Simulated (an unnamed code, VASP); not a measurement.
B4Ru: VASP beside the unnamed code

```
CELL_PARAMETERS angstrom
2.87817 0.01131 -0.01720
1.44753 -3.54694 -0.00819
-0.03860 -0.03268 -7.97192
ATOMIC_POSITIONS crystal
B 0.14946 0.69885 0.15833
B 0.15023 0.69837 0.65833
B 0.70369 0.59029 0.30301
B 0.70285 0.59031 0.80296
B 0.29597 0.40972 0.49690
B 0.29715 0.40984 0.99704
B 0.85031 0.30121 0.14175
B 0.85035 0.30137 0.64165
Ru 0.00006 0.00002 0.90004
Ru 0.99994 0.00002 0.39999
```

Change from the starting cell: the structure that the rattled cell fell into.

Alike in both runs: functional PBE; k mesh 6 × 6 × 2; occupations gaussian, width 0.1 eV; no spin polarisation.

The unnamed code relaxed the structure, and its values are those at the end. VASP's run is a single point on that final structure, the one shown.

|  | VASP | unnamed code |
| --- | --- | --- |
| version | VASP 6.6.1 | unnamed code |
| potentials or method | VASP PAW PBE potentials, release 64 (B, Ru_pv) | scalar-relativistic, plane waves, PAW |
| plane-wave cutoff (eV) | 520 | 420 |
| valence electrons in the cell | 52 | 56 |

VASP gave:

```
gap on the k mesh at the Fermi level (eV) : none
pressure (GPa)                            : 0.0
rms of the force components (eV/Å)        : 0.015
```

Q: What did the unnamed code give for the same quantities?

A: gap on the k mesh at the Fermi level (eV): none; pressure (GPa): 0.0; rms of the force components (eV/Å): 0.014.

A gap of «none» marks a metal or a gap that the smearing closes. The functional is the same, so the differences come from potentials, cutoffs and numerics. VASP's potentials hold 52 valence electrons a cell and the unnamed code's 56, so a difference there can come from the potentials and not from the codes.

The k mesh is coarse, so the values compare programs but aren't converged.

Run times:

- unnamed code: 110 s of wall time on 1 thread of an Intel Xeon at 2.5 GHz (Skylake/Cascade Lake), started by `dft run input.yaml --threads 1 --pin off --max-ram 2560MiB --backend cpu --events-out ev --progress --plain --runs-dir out`.

Each time is that of a single run on a host shared with other jobs, which can slow it. The unnamed code's time covers its whole relaxation, of 6 steps. The unnamed code was a development build.
